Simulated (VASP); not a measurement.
A run of VASP 6.6.1 is set up as follows.

Contents of INCAR:

```
SYSTEM = Yb
ALGO = Normal
EDIFF = 1E-7
ENCUT = 520
GGA = PS
ISIF = 2
ISMEAR = -1
ISPIN = 2
LASPH = .True.
LCHARG = .False.
LMAXMIX = 6
LORBIT = 11
LREAL = .False.
LWAVE = .False.
MAGMOM = 0.2
NBANDS = 22
NELM = 150
NUPDOWN = 0.2
PREC = Accurate
SIGMA = 0.05
```

Contents of KPOINTS:

```
k-points
0
Gamma
  7 7 7
  0 0 0
```

Contents of POSCAR:

```
Yb
1.0
    0.0000000000      2.7431000000      2.7431000000
    2.7431000000      0.0000000000      2.7431000000
    2.7431000000      2.7431000000      0.0000000000
Yb
1
Direct
    0.0000000000      0.0000000000      0.0000000000
```

Potentials or basis: VASP PAW PBE potentials, release 64 (Yb).

Command:

```bash
$ cat potpaw_PBE.64/Yb/POTCAR > POTCAR
$ mpirun -np 1 vasp_std > vasp.out
```

(1) Estimate the pressure.

Results:

(1) -3.6 GPa.

Caveat: the cell stands under tension; the PAW data sets were made with another functional, which shifts forces and pressure a little; the total moment is fixed, so each spin has its own Fermi level and the state may be an excited one.

The PBEsol single point behind this took 3.5 min (wall time) on one MPI rank of virtual AMD Turin. The host was shared with other jobs.
